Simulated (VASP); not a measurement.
# AlO (Fmm2) in VASP: relaxation of cell and atoms with PBE

Aim: the relaxation of cell and atoms of AlO with PBE.

Everything below comes from runs of VASP 6.6.1. Logs are shortened: lines on timing, memory, paths and dates and some standing lists are left out, and cuts for length are marked.

## Step 1: The cell of the first run

The structure is orthorhombic, space group Fmm2 (No. 42). The conventional cell has a = 2.909 Å, b = 6.207 Å, c = 5.965 Å, α = 90.00°, β = 90.00°, γ = 90.00°. Al (site symmetry mm2) has 3 O at 1.84 to 1.86 Å within 2.4 Å. Within 2.4 Å of O (site symmetry mm2) lie 3 Al at 1.84 to 1.86 Å.

The cell was built from a structure type or drawn by symmetry, and may not be a known phase.

## Step 2: Relaxation of cell and atoms, PBE

INCAR

```
SYSTEM = AlO
ALGO = Normal ; EDIFF = 1E-6
EDIFFG = -0.01 ; ENCUT = 600
GGA = PE ; IBRION = 2
ISIF = 3 ; ISMEAR = 0
LASPH = .TRUE. ; LCHARG = .FALSE.
LREAL = .FALSE. ; LWAVE = .FALSE.
NELM = 100 ; NSW = 100
PREC = Accurate ; SIGMA = 0.1
```

KPOINTS

```
k-points
0
G
  22 22 22
  0 0 0
```

POSCAR

```
AlO
1.0
    0.0000000000      3.1034168195      2.9826363195
    1.4544630425      0.0000000000      2.9826363195
    1.4544630425      3.1034168195      0.0000000000
Al O
1 1
Direct
    0.9893773333      0.9893773333      0.0106226667
    0.6773226667      0.6773226667      0.3226773333
```

Potentials or basis: VASP PAW PBE potentials, release 64 (Al, O).

Run with:

```sh
> cat potpaw_PBE.64/Al/POTCAR potpaw_PBE.64/O/POTCAR > POTCAR
> mpirun -np 1 vasp_std > vasp.out
```

OUTCAR:

```text
SYSTEM = AlO
   EDIFF = 1E-6
   EDIFFG = -0.01
   ENCUT = 600
   GGA = PE
   IBRION = 2
   ISIF = 3
   ISMEAR = 0
   LASPH = .TRUE.
   LREAL = .FALSE.
   NELM = 100
   NSW = 100
   PREC = Accurate

 ion  position               nearest neighbor table
   1  0.989  0.989  0.011-   2 1.84   2 1.84   2 1.86
   2  0.677  0.677  0.323-   1 1.84   1 1.84   1 1.86

  LATTYP: Found a face centered orthorhombic cell.
 ALAT       =     2.9089260850
 B/A-ratio  =     2.0506786576
 C/A-ratio  =     2.1337199563

  Lattice vectors:

 A1 = (   0.0000000000,   3.1034168195,   2.9826363195)
 A2 = (  -1.4544630425,   3.1034168195,   0.0000000000)
 A3 = (  -1.4544630425,   0.0000000000,   2.9826363195)

Analysis of symmetry for initial positions (statically):
=====================================================================
 Subroutine PRICEL returns:
 Original cell was already a primitive cell.

 Routine SETGRP: Setting up the symmetry group for a
 face centered orthorhombic supercell.

 Subroutine GETGRP returns: Found  4 space group operations
 (whereof  4 operations were pure point group operations)
 out of a pool of  8 trial point group operations.

The static configuration has the point symmetry C_2v.

Analysis of symmetry for dynamics (positions and initial velocities):
=====================================================================
 Subroutine PRICEL returns:
 Original cell was already a primitive cell.

 Routine SETGRP: Setting up the symmetry group for a
 face centered orthorhombic supercell.

 Subroutine GETGRP returns: Found  4 space group operations
 (whereof  4 operations were pure point group operations)
 out of a pool of  8 trial point group operations.

The dynamic configuration has the point symmetry C_2v.

 Subroutine INISYM returns: Found  4 space group operations
 (whereof  4 operations are pure point group operations),
 and found     1 'primitive' translations

----------------------------------------------------------------------------------------

                                     Primitive cell

  volume of cell :      26.9261

  direct lattice vectors                    reciprocal lattice vectors
     0.000000000  3.103416820  2.982636320    -0.343769477  0.161112744  0.167636931
     1.454463043  0.000000000  2.982636320     0.343769477 -0.161112744  0.167636931
[... 100 lines left out ...]
   ISMEAR =     0;   SIGMA  =   0.10  broadening in eV -4-tet -1-fermi 0-gaus
   EFERMI_NEDOS =   21; number of points for ismear=-14 and -15
   IALGO  =     38    algorithm
   IMIX   =      4    mixing-type and parameters
     AMIX     =   0.40;   BMIX     =  1.00
     AMIX_MAG =   1.60;   BMIX_MAG =  1.00
  volume/ion in A,a.u.               =      13.46        90.85
  Fermi-wavevector in a.u.,A,eV,Ry     =   1.136139  2.146991 17.562548  1.290811
  Thomas-Fermi vector in A             =   2.272844
   LORBIT       =      0    0 simple, 1 ext, 2 COOP (PROOUT), +10 PAW based schemes
   GGA     = PE    functional components
   LHFCALC =     F    Hartree Fock is set to
   AEXX    =    0.0000 exact exchange contribution
   IVDW    =     0    specifies the selected vdW correction
   LEPSILON=     F    determine dielectric tensor
   LRPA    =     F    only Hartree local field effects (RPA)
 conjugate gradient relaxation of ions
 non-spin polarized calculation
 Gauss-broadening in eV      SIGMA  =   0.10
  energy-cutoff  :      600.00
  volume of cell :       26.93
 maximum number of plane-waves:       914
   NGX = 17   NGY = 13   NGZ = 13

--------------------------------------- Ionic step        1  -------------------------------------------

 number of electron       8.9999999 magnetization

 Free energy of the ion-electron system (eV)
  ---------------------------------------------------
  ext. energy  EPLUGINS =         0.00000000
  ---------------------------------------------------
  free energy    TOTEN  =       -12.03011391 eV

  energy without entropy =      -12.02530023  energy(sigma->0) =      -12.02770707

------------------------ aborting loop because EDIFF is reached ----------------------------------------

  FORCE on cell =-STRESS in cart. coord.  units (eV):
  Direction    XX          YY          ZZ          XY          YZ          ZX
  --------------------------------------------------------------------------------------
  -------------------------------------------------------------------------------------
  Total        0.0191472      0.0444606      0.0736283      0.0000000      0.0000000      0.0000000
  in kB        1.1393150      2.6455332      4.3810891      0.0000000      0.0000000      0.0000000
  external PRESSURE =       2.7219791 kB  Pullay stress =       0.0000000 kB
[... 167 lines left out ...]
--------------------------------------- Ionic step        6  -------------------------------------------

 number of electron       8.9999999 magnetization

 Free energy of the ion-electron system (eV)
  ---------------------------------------------------
  ext. energy  EPLUGINS =         0.00000000
  ---------------------------------------------------
  free energy    TOTEN  =       -12.03024683 eV

  energy without entropy =      -12.02550973  energy(sigma->0) =      -12.02787828

 E-fermi :   6.6838     XC(G=0):  -9.7915

 val. band max:        6.6816909237   @ k =  -0.4545   0.1818   0.0909
 cond. band min:       6.6857530424   @ k =  -0.3182   0.2273   0.2273
 fundamental gap:      0.0040621186
 Fermi energy:         6.6837937620

 k-point     1 :       0.0000    0.0000    0.0000
  band No.  band energies     occupation
      1     -15.0622      2.00000
      2      -0.4546      2.00000
      3       0.9304      2.00000
      4       1.3908      2.00000
      5       2.6623      2.00000
      6      12.6949      0.00000
      7      14.8583      0.00000
      8      15.6879      0.00000
[... 243 lines left out ...]
 k-point    24 :      -0.4545    0.0455   -0.0000
  band No.  band energies     occupation
      1     -14.1737      2.00000
      2      -2.5525      2.00000
      3      -0.7486      2.00000
      4       1.3078      2.00000
      5       6.7889      0.13710
      6       9.7379      0.00000
      7      11.0030      0.00000
      8      15.7171      0.00000

 [... further k-points ...]

------------------------ aborting loop because EDIFF is reached ----------------------------------------

  FORCE on cell =-STRESS in cart. coord.  units (eV):
  Direction    XX          YY          ZZ          XY          YZ          ZX
  --------------------------------------------------------------------------------------
  -------------------------------------------------------------------------------------
  Total        0.0134670      0.0074843     -0.0037861      0.0000000      0.0000000      0.0000000
  in kB        0.7978349      0.4433965     -0.2243043      0.0000000      0.0000000      0.0000000
  external PRESSURE =       0.3389757 kB  Pullay stress =       0.0000000 kB
[... 17 lines left out ...]
  FREE ENERGIE OF THE ION-ELECTRON SYSTEM (eV)
  ---------------------------------------------------
  free  energy   TOTEN  =       -12.0302468325 eV

  energy  without entropy=      -12.0255097269  energy(sigma->0) =      -12.02787828

 reached required accuracy - stopping structural energy minimisation
```

OSZICAR:

```text
N       E                     dE             d eps       ncg     rms          rms(c)
DAV:   1     0.246149814571E+02    0.24615E+02   -0.46544E+03 25168   0.983E+02
DAV:   2    -0.130104735455E+02   -0.37625E+02   -0.36870E+02 30048   0.168E+02
DAV:   3    -0.139731858339E+02   -0.96271E+00   -0.96086E+00 32576   0.332E+01
DAV:   4    -0.139763494924E+02   -0.31637E-02   -0.31635E-02 35744   0.189E+00
[... 37 lines left out ...]
DAV:   1    -0.120303743365E+02   -0.14676E-03   -0.72523E-03 24896   0.891E-01    0.730E-02
DAV:   2    -0.120302638702E+02    0.11047E-03   -0.70553E-04 28560   0.207E-01    0.240E-02
DAV:   3    -0.120302519686E+02    0.11902E-04   -0.20992E-05 29320   0.423E-02    0.129E-02
DAV:   4    -0.120302468871E+02    0.50815E-05   -0.10447E-05 34272   0.281E-02    0.169E-03
DAV:   5    -0.120302468325E+02    0.54543E-07   -0.51206E-07 13408   0.665E-03
   6 F= -.12030247E+02 E0= -.12027878E+02  d E =-.193268E-04
```

CONTCAR:

```text
AlO
   1.00000000000000
     0.0000000000000000    3.1156792273760390    2.9866842094919903
     1.4531018902194750    0.0000000000000000    2.9866842094919903
     1.4531018902194750    3.1156792273760390    0.0000000000000000
  Al              O
     1     1
Direct
     0.9892568263215050    0.9892568263215050    0.0107431736784949
     0.6774431736784937    0.6774431736784937    0.3225568263215063

  0.00000000E+00  0.00000000E+00  0.00000000E+00
  0.00000000E+00  0.00000000E+00  0.00000000E+00
```

Wall time 12 min (1 thread of AMD EPYC 9R45 (Zen 5), shared host); peak memory 0.52 GiB.

Results:

- Free energy: -12.0302 eV
- Relaxed volume: 13.52 Å³/atom
- Relaxed cell: a = 4.316 Å, b = 3.321 Å, c = 3.438 Å, α = 79.34°, β = 49.14°, γ = 51.52°
- Space group after relaxing (to 0.1 Å): Fmm2 (No. 42)
- Energy gained by relaxing: 0.1 meV/atom
- Ionic steps: 6
- Pressure after relaxing: 0.0 GPa
- Largest force after relaxing: 0.007 eV/Å
- Band gap on the k mesh: zero (an odd number of electrons rules out a gap without spin polarisation)

Forces on the atoms (eV/Å):
```
Al   0.000  0.000  0.007
O    0.000  0.000 -0.007
```

Step by step:
```tsv
step	energy change (eV)	largest force (eV/Å)	pressure (GPa)	volume (Å³)
1	0.0000	0.0053	0.27	26.93
2	-0.0001	0.0046	-0.13	27.02
3	-0.0001	0.0016	-0.03	26.99
4	-0.0001	0.0039	0.00	27.00
5	-0.0001	0.0109	0.03	27.02
6	-0.0001	0.0067	0.03	27.04
```

Final structure:
```cif
data_structure
_symmetry_space_group_name_H-M 'P 1'
_symmetry_Int_Tables_number 1
_cell_length_a 4.3160
_cell_length_b 3.3214
_cell_length_c 3.4379
_cell_angle_alpha 79.344
_cell_angle_beta 49.138
_cell_angle_gamma 51.518
_cell_volume 27.04
loop_
_atom_site_label
_atom_site_type_symbol
_atom_site_fract_x
_atom_site_fract_y
_atom_site_fract_z
_atom_site_occupancy
Al1 Al 0.98926 0.98926 0.01074 1
O1 O 0.67744 0.67744 0.32256 1
```

Levels at points of the mesh, in eV from the Fermi level:
| k point | band 1 | band 2 | band 3 | band 4 | band 5 | band 6 | band 7 | band 8 |
| --- | --- | --- | --- | --- | --- | --- | --- | --- |
| (0.00, 0.00, 0.00) | -21.75 | -7.14 | -5.75 | -5.29 | -4.02 | 6.01 | 8.17 | 9.00 |
| (0.50, 0.00, 0.00) | -20.86 | -9.26 | -7.40 | -5.37 | 0.04 | 3.11 | 4.28 | 9.24 |
| (0.50, 0.50, 0.00) | -21.21 | -10.32 | -5.94 | -4.91 | 0.67 | 2.50 | 6.62 | 10.48 |
| (0.50, 0.00, 0.50) | -21.48 | -8.01 | -7.00 | -5.88 | 0.04 | 1.46 | 7.91 | 8.82 |
| (0.00, 0.50, 0.50) | -21.02 | -9.46 | -6.53 | -6.11 | -1.43 | 4.54 | 5.13 | 7.26 |

Caveat: an odd number of electrons without spin polarisation forces a metal; a magnetic or distorted state may lie lower.
